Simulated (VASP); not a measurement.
# CaB15N16 (a cell with a defect) in VASP: a series of runs, part 2 of 2

VASP 6.6.1. Earlier steps stand in the parts before.

**3. Electric field gradients, PBE, collinear spin**

The input, INCAR:

```
SYSTEM = CaB15N16
  PREC = Accurate
  ENCUT = 520
  EDIFF = 1E-8
  ISMEAR = 0
  SIGMA = 0.01
  LREAL = Auto
  LASPH = .True.
  NELM = 150
  ALGO = Normal
  ISIF = 2
  LWAVE = .False.
  LCHARG = .False.
  ISPIN = 2
  MAGMOM = 0 0 0 0 0 0 0.01 0 0 0 0 0 0.01 0 0.01 0.11 0.2 0.04 0.04 0.04 0.04 0.2 0.2 0.04 0.04 0.2 0.04 0.04 0.04 0.04 0.04 0.04
  LORBIT = 11
  NUPDOWN = 2.0
  GGA = PE
  LEFG = .True.
  NELECT = 134.0
  NBANDS = 94
```

The input, KPOINTS:

```
Automatic mesh
0
Gamma
  1 1 1
  0.25 0.25 0.25
```

The input, POSCAR:

```
CaB15N16
1.0
   -3.6241103844      3.6241103844     -3.6241103844
    3.6241103844      3.6241103844      3.6241103844
    3.6241103844     -3.6241103844     -3.6241103844
B Ca N
15 1 16
Direct
   -0.0109349903     -0.0109349903     -0.0113363953
   -0.0004014051      0.2500000000      0.7609349903
   -0.0004014051      0.5109349903      0.5000000000
   -0.0109349903      0.7386636047      0.2390650097
    0.2500000000     -0.0004014051      0.7609349903
    0.2500000000      0.5109349903      0.2495985949
    0.2500000000      0.7500000000      0.0000000000
    0.5109349903     -0.0004014051      0.5000000000
    0.5109349903      0.2500000000      0.2495985949
    0.5004014051      0.5004014051      0.0113363953
    0.5004014051      0.7613363953      0.7504014051
    0.7386636047     -0.0109349903      0.2390650097
    0.7500000000      0.2500000000      0.0000000000
    0.7613363953      0.5004014051      0.7504014051
    0.7500000000      0.7500000000      0.5000000000
    0.2500000000      0.2500000000      0.5000000000
   -0.0660983574     -0.0660983574      0.1839016426
   -0.0039266830      0.2500000000      0.0072274933
    0.0111541763      0.5039266830      0.7539266830
   -0.0039266830      0.7572274933      0.5000000000
    0.2500000000     -0.0039266830      0.0072274933
    0.2500000000      0.2500000000      0.8160983574
    0.2500000000      0.5660983574      0.5000000000
    0.2500000000      0.7572274933      0.2460733170
    0.5039266830      0.0111541763      0.7539266830
    0.5660983574      0.2500000000      0.5000000000
    0.5039266830      0.5039266830      0.2611541763
    0.4888458237      0.7427725067     -0.0072274933
    0.7572274933     -0.0039266830      0.5000000000
    0.7572274933      0.2500000000      0.2460733170
    0.7427725067      0.4888458237     -0.0072274933
    0.7427725067      0.7427725067      0.7388458237
```

Potentials or basis: VASP PAW PBE potentials, release 64 (B, Ca_sv, N).

On the command line:

```sh
cat potpaw_PBE.64/B/POTCAR potpaw_PBE.64/Ca_sv/POTCAR potpaw_PBE.64/N/POTCAR > POTCAR
mpirun -np 1 vasp_std > vasp.out
```

OUTCAR:

```text
SYSTEM = CaB15N16
   PREC = Accurate
   ENCUT = 520
   EDIFF = 1E-8
   ISMEAR = 0
   LREAL = Auto
   LASPH = .True.
   NELM = 150
   ISIF = 2
   ISPIN = 2
   LORBIT = 11
   NUPDOWN = 2.0
   GGA = PE
   NELECT = 134.0

 ion  position               nearest neighbor table
   1  0.989  0.989  0.989-  17 1.49  32 1.55  21 1.59  18 1.59  16 2.62
   2  1.000  0.250  0.761-  22 1.49  18 1.55  19 1.59  29 1.59  16 2.62
   3  1.000  0.511  0.500-  23 1.49  20 1.55  19 1.59  30 1.59  16 2.62
   4  0.989  0.739  0.239-  17 1.49  31 1.55  24 1.59  20 1.59  16 2.62
   5  0.250  1.000  0.761-  22 1.49  21 1.55  20 1.59  25 1.59  16 2.62
   6  0.250  0.511  0.250-  23 1.49  24 1.55  18 1.59  27 1.59  16 2.62
   7  0.250  0.750  0.000-  19 1.53  21 1.53  24 1.53  28 1.53
   8  0.511  1.000  0.500-  26 1.49  29 1.55  24 1.59  25 1.59  16 2.62
   9  0.511  0.250  0.250-  26 1.49  30 1.55  27 1.59  21 1.59  16 2.62
  10  0.500  0.500  0.011-  22 1.49  27 1.55  28 1.59  31 1.59  16 2.62
  11  0.500  0.761  0.750-  23 1.49  25 1.55  28 1.59  32 1.59  16 2.62
  12  0.739  0.989  0.239-  17 1.49  28 1.55  29 1.59  30 1.59  16 2.62
  13  0.750  0.250  0.000-  18 1.53  30 1.53  31 1.53  25 1.53
  14  0.761  0.500  0.750-  26 1.49  19 1.55  32 1.59  31 1.59  16 2.62
  15  0.750  0.750  0.500-  20 1.53  27 1.53  29 1.53  32 1.53
  16  0.250  0.250  0.500-  17 1.98  22 1.98  23 1.98  26 1.98  11 2.62  10 2.62  14 2.62   1 2.62
                             4 2.62  12 2.62   3 2.62   5 2.62   6 2.62   8 2.62   9 2.62   2 2.62
  17  0.934  0.934  0.184-   1 1.49   4 1.49  12 1.49  16 1.98
  18  0.996  0.250  0.007-  13 1.53   2 1.55   6 1.59   1 1.59
  19  0.011  0.504  0.754-   7 1.53  14 1.55   2 1.59   3 1.59
  20  0.996  0.757  0.500-  15 1.53   3 1.55   5 1.59   4 1.59
  21  0.250  0.996  0.007-   7 1.53   5 1.55   9 1.59   1 1.59
  22  0.250  0.250  0.816-  10 1.49   5 1.49   2 1.49  16 1.98
[... 8 lines left out ...]
  31  0.743  0.489  0.993-  13 1.53   4 1.55  10 1.59  14 1.59
  32  0.743  0.743  0.739-  15 1.53   1 1.55  14 1.59  11 1.59

  LATTYP: Found a body centered cubic cell.
 ALAT       =     7.2482207688

  Lattice vectors:

 A1 = (  -3.6241103844,   3.6241103844,  -3.6241103844)
 A2 = (   3.6241103844,   3.6241103844,   3.6241103844)
 A3 = (   3.6241103844,  -3.6241103844,  -3.6241103844)

Analysis of symmetry for initial positions (statically):
=====================================================================
 Subroutine PRICEL returns:
[... 465 lines left out ...]
---------------------------------------------------------------------
 ion       V_xx      V_yy      V_zz      V_xy      V_xz      V_yz
---------------------------------------------------------------------
   1       1.575    -3.151     1.575     0.794     2.040    -0.794
   2       1.576     1.575    -3.151     2.040    -0.794     0.793
   3       1.576    -3.151     1.575     0.794    -2.040     0.793
   4       1.575     1.575    -3.151    -2.040    -0.794    -0.794
   5      -3.151     1.575     1.576    -0.793    -0.794    -2.040
   6      -3.151     1.576     1.575     0.794     0.793    -2.040
[... 24 lines left out ...]
  31      -0.069    -0.069     0.137    -7.780    -4.773    -4.773
  32      -0.069     0.137    -0.069     4.773     7.780    -4.773
---------------------------------------------------------------------

 Electric field gradients after diagonalization (V/A^2)
 (convention: |V_zz| > |V_xx| > |V_yy|)
----------------------------------------------------------------------
 ion       V_xx      V_yy      V_zz     asymmetry (V_yy - V_xx)/ V_zz
----------------------------------------------------------------------
   1      -3.558    -0.057     3.615       0.968
   2      -3.558    -0.057     3.615       0.968
   3      -3.558    -0.057     3.615       0.968
   4      -3.558    -0.057     3.615       0.968
   5      -3.558    -0.057     3.615       0.968
   6      -3.558    -0.057     3.615       0.968
[... 24 lines left out ...]
  31       7.711     3.987   -11.699       0.318
  32       7.711     3.987   -11.699       0.318
----------------------------------------------------------------------

           NMR quadrupolar parameters

 Cq : quadrupolar parameter    Cq=e*Q*V_zz/h
 eta: asymmetry parameters     (V_yy - V_xx)/ V_zz
 Q  : nuclear electric quadrupole moment in mb (millibarn)
----------------------------------------------------------------------
 ion       Cq(MHz)       eta       Q (mb)
----------------------------------------------------------------------
   1       0.009       0.968       1.000
   2       0.009       0.968       1.000
   3       0.009       0.968       1.000
   4       0.009       0.968       1.000
   5       0.009       0.968       1.000
   6       0.009       0.968       1.000
[... 24 lines left out ...]
  31      -0.028       0.318       1.000
  32      -0.028       0.318       1.000
----------------------------------------------------------------------

 total charge

# of ion       s       p       d       tot
------------------------------------------
    1        0.676   1.385   0.000   2.062
    2        0.676   1.385   0.000   2.062
    3        0.676   1.385   0.000   2.062
    4        0.676   1.385   0.000   2.062
    5        0.676   1.385   0.000   2.062
    6        0.676   1.385   0.000   2.062
[... 24 lines left out ...]
   31        1.216   2.747   0.000   3.963
   32        1.216   2.747   0.000   3.963
--------------------------------------------------
tot         31.911  71.057   0.740 103.708

 magnetization (x)

# of ion       s       p       d       tot
------------------------------------------
    1       -0.001  -0.004   0.000  -0.006
    2       -0.001  -0.004   0.000  -0.006
    3       -0.001  -0.004   0.000  -0.006
    4       -0.001  -0.004   0.000  -0.006
    5       -0.001  -0.004   0.000  -0.006
    6       -0.001  -0.004   0.000  -0.006
[... 24 lines left out ...]
   31        0.003   0.042   0.000   0.045
   32        0.003   0.042   0.000   0.045
--------------------------------------------------
tot          0.051   1.437   0.158   1.646
```

OSZICAR:

```text
N       E                     dE             d eps       ncg     rms          rms(c)
DAV:   1     0.726225330715E+03    0.72623E+03   -0.70365E+04   376   0.142E+03
DAV:   2    -0.225210060017E+03   -0.95144E+03   -0.90876E+03   452   0.356E+02
DAV:   3    -0.284306990823E+03   -0.59097E+02   -0.58524E+02   480   0.900E+01
DAV:   4    -0.286087394794E+03   -0.17804E+01   -0.17742E+01   568   0.122E+01
DAV:   5    -0.286115609813E+03   -0.28215E-01   -0.28202E-01   472   0.129E+00    0.272E+01
DAV:   6    -0.271801631975E+03    0.14314E+02   -0.39064E+01   440   0.201E+01    0.129E+01
DAV:   7    -0.270717483371E+03    0.10841E+01   -0.48884E+00   456   0.758E+00    0.796E+00
DAV:   8    -0.270484448213E+03    0.23304E+00   -0.74227E-01   424   0.337E+00    0.213E+00
DAV:   9    -0.270496311957E+03   -0.11864E-01   -0.11295E-01   432   0.158E+00    0.633E-01
DAV:  10    -0.270499739868E+03   -0.34279E-02   -0.28651E-02   448   0.621E-01    0.334E-01
DAV:  11    -0.270500744210E+03   -0.10043E-02   -0.22514E-03   424   0.233E-01    0.161E-01
DAV:  12    -0.270500964890E+03   -0.22068E-03   -0.80090E-04   424   0.109E-01    0.634E-02
DAV:  13    -0.270501041661E+03   -0.76771E-04   -0.99343E-05   456   0.434E-02    0.231E-02
DAV:  14    -0.270501058567E+03   -0.16906E-04   -0.19209E-05   440   0.181E-02    0.144E-02
DAV:  15    -0.270501061361E+03   -0.27938E-05   -0.30379E-06   480   0.720E-03    0.725E-03
DAV:  16    -0.270501062278E+03   -0.91698E-06   -0.77382E-07   464   0.333E-03    0.239E-03
DAV:  17    -0.270501062458E+03   -0.18009E-06   -0.10619E-07   440   0.151E-03    0.762E-04
DAV:  18    -0.270501062452E+03    0.54006E-08   -0.17624E-08   312   0.549E-04
   1 F= -.27050106E+03 E0= -.27049721E+03  d E =-.771312E-02  mag=     2.0000
```

Wall time 2.2 min (1 thread of Intel Xeon Platinum 8488C (Sapphire Rapids), shared host); peak memory 0.41 GiB.

Results:

```
Free energy                                           : -270.5011 eV
Largest force                                         : 0.070 eV/Å
Net moment                                            : 2.00 μB per cell
Site moments                                          : B -0.01, +0.01 (each value once); Ca +0.20; N +0.23, +0.04 (each value once) μB
Largest electric field gradient by atom               : B +3.6, -3.6 (each value once); Ca +0.0; N -18.9, -11.7 (each value once) V/Å²
Valence electrons inside the program's atomic spheres : B 2.06, 2.14 (each value once); Ca 8.82; N 4.04, 3.96 (each value once)
```

Forces on the atoms (eV/Å):
```
B    0.002  0.020 -0.002
B   -0.002  0.002  0.020
B   -0.002 -0.020 -0.002
B    0.002  0.002 -0.020
B   -0.020  0.002  0.002
B   -0.020 -0.002 -0.002
B    0.000  0.000  0.000
B    0.002 -0.020  0.002
B    0.002 -0.002  0.020
B   -0.002  0.020  0.002
B   -0.002 -0.002 -0.020
B    0.020  0.002 -0.002
B    0.000  0.000  0.000
B    0.020 -0.002  0.002
B    0.000  0.000  0.000
Ca   0.000  0.000  0.000
N   -0.041 -0.041  0.041
N    0.014 -0.014 -0.031
N   -0.031  0.014 -0.014
N    0.014  0.031  0.014
N    0.031 -0.014 -0.014
N    0.041 -0.041 -0.041
N    0.041  0.041  0.041
N    0.031  0.014  0.014
N    0.014  0.014  0.031
N   -0.041  0.041 -0.041
N    0.014 -0.031 -0.014
N   -0.031 -0.014  0.014
N   -0.014  0.031 -0.014
N   -0.014  0.014 -0.031
N   -0.014 -0.014  0.031
N   -0.014 -0.031  0.014
```

Electric field gradients, principal values (V/Å²):
```csv
atom,least,middle,greatest (by size)
1 B,-0.057,-3.558,3.615
2 B,-0.057,-3.558,3.615
3 B,-0.057,-3.558,3.615
4 B,-0.057,-3.558,3.615
5 B,-0.057,-3.558,3.615
6 B,-0.057,-3.558,3.615
7 B,1.789,1.791,-3.581
8 B,-0.057,-3.558,3.615
9 B,-0.057,-3.558,3.615
10 B,-0.057,-3.558,3.614
11 B,-0.057,-3.558,3.614
12 B,-0.057,-3.558,3.615
13 B,1.789,1.791,-3.581
14 B,-0.057,-3.558,3.614
15 B,1.789,1.791,-3.581
16 Ca,-0.001,-0.001,0.002
17 N,9.430,9.430,-18.860
18 N,3.989,7.710,-11.698
19 N,3.989,7.711,-11.700
20 N,3.989,7.710,-11.698
21 N,3.989,7.710,-11.698
22 N,9.427,9.431,-18.858
23 N,9.427,9.431,-18.858
24 N,3.989,7.710,-11.698
25 N,3.989,7.711,-11.700
26 N,9.427,9.431,-18.858
27 N,3.989,7.711,-11.700
28 N,3.987,7.711,-11.699
29 N,3.989,7.710,-11.698
30 N,3.989,7.710,-11.698
31 N,3.987,7.711,-11.699
32 N,3.987,7.711,-11.699
```

Caveat: the k points lie up to 1.23 Å⁻¹ apart, too coarse for converged energies, forces and pressures; the cell carries a net charge on a neutralising background, which shifts energy and pressure; without QUAD_EFG the Cq values of the log hold for a quadrupole moment of 1 mb, not for the nuclei; the total moment is fixed, so each spin has its own Fermi level and the state may be an excited one.
